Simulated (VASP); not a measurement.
# Al3Cu (Pm-3m) in VASP: further runs, part 2 of 2

VASP 6.6.1. The steps go on from the part before.

## (5) Single point, PBEsol (14.30 Å³/atom)

This run uses another cell than the first one, of 14.30 Å³/atom.

Input file INCAR:

```
PREC = Accurate ; ENCUT = 520
EDIFF = 1E-7 ; ISMEAR = 0
SIGMA = 0.1 ; LREAL = F
LASPH = T ; NELM = 60
ALGO = Fast ; ISIF = 2
LWAVE = F ; LCHARG = T
GGA = PS ; LELF = T
LVHAR = T ; NBANDS = 18
```

Input file KPOINTS:

```
Automatic mesh
0
Gamma
  12 12 12
```

Input file POSCAR:

```
Al3Cu
1.0
    3.8530343850      0.0000000000      0.0000000000
    0.0000000000      3.8530343850      0.0000000000
    0.0000000000      0.0000000000      3.8530343850
Al Cu
3 1
Direct
    0.0000000000      0.5000000000      0.5000000000
    0.5000000000      0.0000000000      0.5000000000
    0.5000000000      0.5000000000      0.0000000000
    0.0000000000      0.0000000000      0.0000000000
```

Potentials or basis: VASP PAW PBE potentials, release 64 (Al, Cu).

On the command line:

```console
cat potpaw_PBE.64/Al/POTCAR potpaw_PBE.64/Cu/POTCAR > POTCAR
mpirun -np 1 vasp_std > vasp.out
```

OUTCAR:

```text
PREC = Accurate
   ENCUT = 520
   EDIFF = 1E-7
   ISMEAR = 0
   LREAL = F
   LASPH = T
   NELM = 60
   ISIF = 2
   GGA = PS

 ion  position               nearest neighbor table
   1  0.000  0.500  0.500-   2 2.72   3 2.72   4 2.72   3 2.72   4 2.72   2 2.72   4 2.72   4 2.72
                             2 2.72   3 2.72   3 2.72   2 2.72
   2  0.500  0.000  0.500-   1 2.72   3 2.72   4 2.72   3 2.72   4 2.72   1 2.72   3 2.72   3 2.72
                             1 2.72   4 2.72   4 2.72   1 2.72
   3  0.500  0.500  0.000-   1 2.72   2 2.72   4 2.72   1 2.72   2 2.72   2 2.72   4 2.72   2 2.72
[... 710 lines left out ...]
  --------------------------------------------------------------------------------------
  -------------------------------------------------------------------------------------
  Total        1.2686267      1.2686267      1.2686267     -0.0000000     -0.0000000      0.0000000
  in kB       35.5333180     35.5333180     35.5333180     -0.0000000     -0.0000000      0.0000000
  external PRESSURE =      35.5333180 kB  Pullay stress =       0.0000000 kB

 VOLUME and BASIS-vectors are now :
 -----------------------------------------------------------------------------
  energy-cutoff  :      520.00
  volume of cell :       57.20
      direct lattice vectors                 reciprocal lattice vectors
     3.853034385  0.000000000  0.000000000     0.259535706  0.000000000  0.000000000
     0.000000000  3.853034385  0.000000000     0.000000000  0.259535706  0.000000000
     0.000000000  0.000000000  3.853034385     0.000000000  0.000000000  0.259535706

 POSITION                                       TOTAL-FORCE (eV/Angst)
 -----------------------------------------------------------------------------------
      0.00000      1.92652      1.92652         0.000000      0.000000      0.000000
      1.92652      0.00000      1.92652         0.000000      0.000000      0.000000
      1.92652      1.92652      0.00000         0.000000      0.000000      0.000000
      0.00000      0.00000      0.00000         0.000000      0.000000      0.000000
 -----------------------------------------------------------------------------------
    total drift:                                0.000000     -0.000000      0.000000

  FREE ENERGIE OF THE ION-ELECTRON SYSTEM (eV)
  ---------------------------------------------------
  free  energy   TOTEN  =       -16.7013991267 eV

  energy  without entropy=      -16.6966054617  energy(sigma->0) =      -16.69900229
```

OSZICAR:

```text
N       E                     dE             d eps       ncg     rms          rms(c)
DAV:   1     0.737384361218E+02    0.73738E+02   -0.83508E+03  3048   0.116E+03
DAV:   2    -0.154327535057E+02   -0.89171E+02   -0.82509E+02  3144   0.216E+02
DAV:   3    -0.196792832595E+02   -0.42465E+01   -0.41055E+01  4140   0.529E+01
[... 14 lines left out ...]
RMM:  18    -0.167013996675E+02    0.26860E-06   -0.26264E-06  3894   0.106E-02    0.133E-02
RMM:  19    -0.167013993929E+02    0.27454E-06   -0.41914E-07  3180   0.511E-03    0.541E-03
RMM:  20    -0.167013992683E+02    0.12466E-06   -0.86085E-08  2310   0.325E-03    0.307E-03
RMM:  21    -0.167013991279E+02    0.14039E-06   -0.37124E-07  2836   0.749E-03    0.467E-04
RMM:  22    -0.167013991267E+02    0.12260E-08   -0.37895E-08  2149   0.198E-03
   1 F= -.16701399E+02 E0= -.16699002E+02  d E =-.479366E-02
```

stdout:

```text
POSCAR found type information on POSCAR AlCu
 POSCAR found :  2 types and       4 ions
 scaLAPACK will be used
 -----------------------------------------------------------------------------
|                                                                             |
|                                                                             |
|     You enforced a specific xc type in the INCAR file but a different       |
|     I HOPE YOU KNOW WHAT YOU ARE DOING!                                     |
|                                                                             |
 -----------------------------------------------------------------------------

 LDA part: xc-table for (Slater+PW92), standard interpolation
 POSCAR, INCAR and KPOINTS ok, starting setup
 FFT: planning ... GRIDC
 FFT: planning ... GRID_SOFT
 FFT: planning ... GRID
 WAVECAR not read
 entering main loop
```

Run time: 92 s. Hardware: 1 thread of Intel Xeon Platinum 8375C at 2.90GHz (Ice Lake), shared host; peak memory 0.22 GiB.

Results:

```
Free energy            : -16.7014 eV
Pressure               : 3.6 GPa
Band gap on the k mesh : zero (bands 10 and 11 overlap by 4.09 eV)
```

Caveat: the cell stands under pressure; the PAW data sets were made with another functional, which shifts forces and pressure a little.

## (6) Single point, PBEsol (15.18 Å³/atom)

This run uses another cell than the first one, of 15.18 Å³/atom.

Input file INCAR:

```
PREC = Accurate ; ENCUT = 520
EDIFF = 1E-7 ; ISMEAR = 0
SIGMA = 0.1 ; LREAL = F
LASPH = T ; NELM = 100
ALGO = Normal ; ISIF = 2
LWAVE = F ; LCHARG = F
GGA = PS ; NBANDS = 18
```

KPOINTS is that of step 5.

Input file POSCAR:

```
Al3Cu
1.0
    3.9308944407      0.0000000000      0.0000000000
    0.0000000000      3.9308944407      0.0000000000
    0.0000000000      0.0000000000      3.9308944407
Al Cu
3 1
Direct
    0.0000000000      0.5000000000      0.5000000000
    0.5000000000      0.0000000000      0.5000000000
    0.5000000000      0.5000000000      0.0000000000
    0.0000000000      0.0000000000      0.0000000000
```

Potentials or basis: VASP PAW PBE potentials, release 64 (Al, Cu).

On the command line:

```console
cat potpaw_PBE.64/Al/POTCAR potpaw_PBE.64/Cu/POTCAR > POTCAR
mpirun -np 1 vasp_std > vasp.out
```

It took 78 s on 1 thread of Intel Xeon Platinum 8375C at 2.90GHz (Ice Lake), shared host; peak memory 0.22 GiB.

Results (log left out):

| Quantity | Value |
| --- | --- |
| Free energy | -16.7092 eV |
| Pressure | -2.6 GPa |
| Band gap on the k mesh | zero (bands 10 and 11 overlap by 4.12 eV) |

Levels at points of the mesh, in eV from the Fermi level:
```csv
k point,band 7,band 8,band 9,band 10,band 11,band 12,band 13,band 14
"(0.00, 0.00, 0.00)",-2.38,-2.38,-2.38,-0.56,0.42,0.42,6.32,6.32
"(0.50, 0.00, 0.00)",-3.33,0.26,0.26,0.31,0.31,0.75,1.80,2.30
"(0.50, 0.50, 0.00)",-3.33,-3.26,-3.01,1.32,2.92,2.92,3.31,3.68
"(0.50, 0.50, 0.50)",-3.92,-3.32,-3.32,-2.42,-1.91,-1.91,-1.91,12.09
```

Caveat: the PAW data sets were made with another functional, which shifts forces and pressure a little.

## (7) Overview

```tsv
cell	gap on the mesh (eV)	pressure (GPa)
a = 3.730 Å, 4 atoms	none	17.3
a = 3.772 Å, 4 atoms	none	11.7
a = 3.813 Å, 4 atoms	none	7.4
a = 3.853 Å, 4 atoms	none	3.6
a = 3.931 Å, 4 atoms	none	-2.6
```

Alike in all rows: task single point; level PBEsol; potentials or basis VASP PAW PBE potentials, release 64 (Al, Cu); no spin polarisation; k mesh 12 × 12 × 12; cutoff (eV) 520; smearing gaussian 0.1 eV.

Caveats: the PAW data sets were made with another functional, which shifts forces and pressure a little; the cell stands under pressure (at least some runs).

Absolute energies hang on the potentials; compare differences alone.
